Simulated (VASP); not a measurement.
# Ga3O2 (P4/mmm) in VASP: single point with PBE

Aim: the single point of Ga3O2 with PBE.

Program: VASP 6.6.1. These are calculated values, not measurements. Logs are shortened: lines on timing, memory, paths and dates and some standing lists are left out, and cuts for length are marked.

## 1. The cell of the first run

It takes space group P4/mmm (No. 123, tetragonal). The conventional cell has a = 3.536 Å, b = 3.536 Å, c = 8.075 Å, α = 90.00°, β = 90.00°, γ = 90.00°. Ga (site symmetry 4mm) has 1 O at 1.81 Å within 2.4 Å. Within 3.9 Å of Ga (site symmetry 4/mmm) lie 12 Ga at 2.94 to 3.54 Å. Within 1.9 Å of O (site symmetry 4mm) lie 1 O at 1.37 Å and 1 Ga at 1.81 Å.

The cell was generated, and may not be a known phase.

## 2. Single point, PBE

File INCAR:

```
PREC = Accurate
ENCUT = 1340
EDIFF = 1E-6
ISMEAR = 0
SIGMA = 0.1
LREAL = F
LASPH = T
NELM = 120
ALGO = Normal
ISIF = 2
LWAVE = F
LCHARG = F
GGA = PE
NBANDS = 34
GGA_COMPAT = F
```

File KPOINTS:

```
regular mesh
0
Gamma
  6 6 2
```

File POSCAR:

```
Ga3O2
1.0
    3.5358792223      0.0000000000      0.0000000000
    0.0000000000      3.5358792223      0.0000000000
    0.0000000000      0.0000000000      8.0754147456
Ga O
3 2
Direct
    0.0000000000      0.0000000000      0.6907058872
    0.0000000000      0.0000000000      0.3092941128
    0.5000000000      0.5000000000      0.5000000000
    0.0000000000      0.0000000000      0.0848733732
    0.0000000000      0.0000000000      0.9151266268
```

Potentials or basis: VASP PAW PBE potentials, release 64 (Ga_d, O_h).

Started as:

```
$ cat potpaw_PBE.64/Ga_d/POTCAR potpaw_PBE.64/O_h/POTCAR > POTCAR
$ mpirun -np 1 vasp_std > vasp.out
```

OUTCAR:

```text
PREC = Accurate
   ENCUT = 1340
   EDIFF = 1E-6
   ISMEAR = 0
   LREAL = F
   LASPH = T
   NELM = 120
   ISIF = 2
   GGA = PE

 ion  position               nearest neighbor table
   1  0.000  0.000  0.691-   5 1.81
   2  0.000  0.000  0.309-   4 1.81
   3  0.500  0.500  0.500-
   4  0.000  0.000  0.085-   5 1.37   2 1.81
   5  0.000  0.000  0.915-   4 1.37   1 1.81

  LATTYP: Found a simple tetragonal cell.
 ALAT       =     3.5358792223
 C/A-ratio  =     2.2838491470

  Lattice vectors:

 A1 = (   3.5358792223,   0.0000000000,   0.0000000000)
 A2 = (   0.0000000000,   3.5358792223,   0.0000000000)
 A3 = (   0.0000000000,   0.0000000000,   8.0754147456)

Analysis of symmetry for initial positions (statically):
=====================================================================
 Subroutine PRICEL returns:
 Original cell was already a primitive cell.

 Routine SETGRP: Setting up the symmetry group for a
 simple tetragonal supercell.

 Subroutine GETGRP returns: Found 16 space group operations
 (whereof 16 operations were pure point group operations)
 out of a pool of 16 trial point group operations.

The static configuration has the point symmetry D_4h.

Analysis of symmetry for dynamics (positions and initial velocities):
=====================================================================
 Subroutine PRICEL returns:
 Original cell was already a primitive cell.

 Routine SETGRP: Setting up the symmetry group for a
 simple tetragonal supercell.

 Subroutine GETGRP returns: Found 16 space group operations
 (whereof 16 operations were pure point group operations)
 out of a pool of 16 trial point group operations.

The dynamic configuration has the point symmetry D_4h.

 Subroutine INISYM returns: Found 16 space group operations
 (whereof 16 operations are pure point group operations),
 and found     1 'primitive' translations

----------------------------------------------------------------------------------------

                                     Primitive cell

  volume of cell :     100.9624

[... 82 lines left out ...]
   ICHARG =      2    charge: 1-file 2-atom 10-const
   ISPIN  =      1    spin polarized calculation?
   LNONCOLLINEAR =      F non collinear calculations
   LSORBIT =      F    spin-orbit coupling
   LASPH  =      T    aspherical Exc in radial PAW
   ENCUT  = 1340.0 eV  98.49 Ry    9.92 a.u.  10.55 10.55 24.10*2*pi/ulx,y,z
   NELM   =    120;   NELMIN=  2; NELMDL= -5     # of ELM steps
   EDIFF  = 0.1E-05   stopping-criterion for ELM
   LREAL  =      F    real-space projection
   EDIFFG = 0.1E-04   stopping-criterion for IOM
   NSW    =      0    number of steps for IOM
   IBRION =     -1    ionic relax: 0-MD 1-quasi-New 2-CG
   NFREE  =      0    steps in history (QN), initial steepest desc. (CG)
   ISIF   =      2    stress and relaxation
   ISYM   =      2    0-nonsym 1-usesym 2-fastsym
   POTIM  = 0.5000    time-step for ionic-motion
   TEBEG  =    0.0;   TEEND  =   0.0 temperature during run
   PSTRESS=    0.0 pullay stress
   NELECT =      51.0000    total number of electrons
   NUPDOWN=      -1.0000    fix difference up-down
   EMIN   =  10.00;   EMAX   =-10.00  energy-range for DOS
   EFERMI =   0.00;   METHOD = LEGACY
   ISMEAR =     0;   SIGMA  =   0.10  broadening in eV -4-tet -1-fermi 0-gaus
   EFERMI_NEDOS =   21; number of points for ismear=-14 and -15
   IALGO  =     38    algorithm
   IMIX   =      4    mixing-type and parameters
     AMIX     =   0.40;   BMIX     =  1.00
     AMIX_MAG =   1.60;   BMIX_MAG =  1.00
  volume/ion in A,a.u.               =      20.19       136.27
  Fermi-wavevector in a.u.,A,eV,Ry     =   1.303802  2.463829 23.128541  1.699900
  Thomas-Fermi vector in A             =   2.434780
   LORBIT       =      0    0 simple, 1 ext, 2 COOP (PROOUT), +10 PAW based schemes
   GGA     = PE    functional components
   LHFCALC =     F    Hartree Fock is set to
   AEXX    =    0.0000 exact exchange contribution
   IVDW    =     0    specifies the selected vdW correction
   LEPSILON=     F    determine dielectric tensor
   LRPA    =     F    only Hartree local field effects (RPA)
 non-spin polarized calculation
 Gauss-broadening in eV      SIGMA  =   0.10
  energy-cutoff  :     1340.00
  volume of cell :      100.96
 maximum number of plane-waves:     11312
   NGX = 21   NGY = 21   NGZ = 49

 number of electron      50.9999999 magnetization

 Free energy of the ion-electron system (eV)
  ---------------------------------------------------
  ext. energy  EPLUGINS =         0.00000000
  ---------------------------------------------------
  free energy    TOTEN  =       -18.28682538 eV

  energy without entropy =      -18.28160989  energy(sigma->0) =      -18.28421763

 E-fermi :   2.1065     XC(G=0):  -8.9887

 val. band max:        2.0505779043   @ k =   0.5000   0.3333   0.5000
 cond. band min:       2.1990973668   @ k =   0.5000   0.0000   0.0000
 fundamental gap:      0.1485194625
 Fermi energy:         2.1064623788

 k-point     1 :       0.0000    0.0000    0.0000
  band No.  band energies     occupation
      1     -20.6147      2.00000
      2     -14.5545      2.00000
      3     -12.8876      2.00000
      4     -12.8579      2.00000
      5     -12.8129      2.00000
      6     -12.7921      2.00000
[... 729 lines left out ...]
     33       8.7607      0.00000
     34      10.2350      0.00000

------------------------ aborting loop because EDIFF is reached ----------------------------------------

  FORCE on cell =-STRESS in cart. coord.  units (eV):
  Direction    XX          YY          ZZ          XY          YZ          ZX
  --------------------------------------------------------------------------------------
  -------------------------------------------------------------------------------------
  Total        0.0783200      0.0783200      0.2061655      0.0000000      0.0000000      0.0000000
  in kB        1.2428636      1.2428636      3.2716510      0.0000000      0.0000000      0.0000000
  external PRESSURE =       1.9191260 kB  Pullay stress =       0.0000000 kB

 VOLUME and BASIS-vectors are now :
 -----------------------------------------------------------------------------
  energy-cutoff  :     1340.00
  volume of cell :      100.96
      direct lattice vectors                 reciprocal lattice vectors
     3.535879222  0.000000000  0.000000000     0.282815090  0.000000000  0.000000000
     0.000000000  3.535879222  0.000000000     0.000000000  0.282815090  0.000000000
     0.000000000  0.000000000  8.075414746     0.000000000  0.000000000  0.123832649

 POSITION                                       TOTAL-FORCE (eV/Angst)
 -----------------------------------------------------------------------------------
      0.00000      0.00000      5.57774        -0.000000      0.000000     -0.071840
      0.00000      0.00000      2.49768        -0.000000      0.000000      0.071840
      1.76794      1.76794      4.03771         0.000000     -0.000000      0.000000
      0.00000      0.00000      0.68539        -0.000000     -0.000000     -0.021071
      0.00000      0.00000      7.39003         0.000000     -0.000000      0.021071
 -----------------------------------------------------------------------------------
    total drift:                                0.000000      0.000000     -0.000000

  FREE ENERGIE OF THE ION-ELECTRON SYSTEM (eV)
  ---------------------------------------------------
  free  energy   TOTEN  =       -18.2868253779 eV

  energy  without entropy=      -18.2816098875  energy(sigma->0) =      -18.28421763
```

OSZICAR:

```text
N       E                     dE             d eps       ncg     rms          rms(c)
DAV:   1     0.637666489908E+03    0.63767E+03   -0.40748E+04  1402   0.420E+03
DAV:   2     0.117977222624E+03   -0.51969E+03   -0.49756E+03  1376   0.894E+02
DAV:   3    -0.453152117653E+01   -0.12251E+03   -0.11513E+03  1770   0.251E+02
DAV:   4    -0.197791633186E+02   -0.15248E+02   -0.14676E+02  1696   0.736E+01
DAV:   5    -0.206292933321E+02   -0.85013E+00   -0.84349E+00  1866   0.158E+01    0.106E+01
DAV:   6    -0.186898114269E+02    0.19395E+01   -0.68500E+00  2172   0.270E+01    0.542E+00
DAV:   7    -0.183956081185E+02    0.29420E+00   -0.28421E+00  2066   0.124E+01    0.305E+00
DAV:   8    -0.182874143976E+02    0.10819E+00   -0.60945E-01  1918   0.838E+00    0.926E-01
DAV:   9    -0.182851782547E+02    0.22361E-02   -0.12106E-01  1812   0.256E+00    0.279E-01
DAV:  10    -0.182877609457E+02   -0.25827E-02   -0.21670E-02  2008   0.114E+00    0.276E-01
DAV:  11    -0.182868055341E+02    0.95541E-03   -0.59656E-03  2082   0.881E-01    0.531E-02
DAV:  12    -0.182868134702E+02   -0.79362E-05   -0.67166E-04  1650   0.240E-01    0.182E-02
DAV:  13    -0.182868238137E+02   -0.10343E-04   -0.12941E-04  1616   0.121E-01    0.108E-02
DAV:  14    -0.182868258772E+02   -0.20635E-05   -0.20976E-05  1500   0.359E-02    0.791E-03
DAV:  15    -0.182868253779E+02    0.49922E-06   -0.46275E-06  1594   0.201E-02
   1 F= -.18286825E+02 E0= -.18284218E+02  d E =-.521549E-02
```

stdout:

```text
POSCAR found type information on POSCAR GaO
 POSCAR found :  2 types and       5 ions
 scaLAPACK will be used
 LDA part: xc-table for (Slater+PW92), standard interpolation
 POSCAR, INCAR and KPOINTS ok, starting setup
 FFT: planning ... GRIDC
 FFT: planning ... GRID_SOFT
 FFT: planning ... GRID
 WAVECAR not read
 entering main loop
```

Wall time 6.9 min (1 thread of Intel Xeon 6975P-C (Granite Rapids), shared host); peak memory 0.52 GiB.

Results:

```yaml
Free_energy: -18.2868 eV
Pressure: 0.2 GPa
Largest_force: 0.072 eV/Å
Band_gap_on_the_k_mesh: zero (an odd number of electrons rules out a gap without spin polarisation)
```

Forces in eV/Å, atoms in the order of the input:
```
Ga   0.000  0.000 -0.072
Ga   0.000  0.000  0.072
Ga   0.000  0.000  0.000
O    0.000  0.000 -0.021
O    0.000  0.000  0.021
```

Levels at points of the mesh, in eV from the Fermi level:
```
           k point  band 21  band 22  band 23  band 24  band 25  band 26  band 27  band 28  band 29  band 30
(0.00, 0.00, 0.00)    -4.63    -4.63    -0.50    -0.50     0.92     2.02     2.02     3.24     3.43     5.94
(0.50, 0.00, 0.00)    -5.09    -4.56    -3.12    -2.50    -0.41     0.09     3.64     4.06     4.71     4.98
(0.50, 0.50, 0.00)    -3.91    -3.42    -2.41    -2.41    -1.57    -1.41    -1.41     1.91     2.04     2.04
(0.00, 0.00, 0.50)    -4.62    -4.12    -0.58    -0.58    -0.56     2.23     2.23     3.05     5.15     5.61
(0.50, 0.00, 0.50)    -5.39    -4.55    -1.90    -1.44    -1.12    -0.43     1.53     4.31     4.98     5.42
(0.50, 0.50, 0.50)    -3.95    -3.90    -2.89    -2.89    -0.52    -0.52    -0.23     1.29     1.29     1.88
```

Caveat: the k points lie up to 0.39 Å⁻¹ apart, too coarse for converged energies and pressures of a metal.

The gap in the log of VASP goes by the Fermi energy; the results here count the filled bands.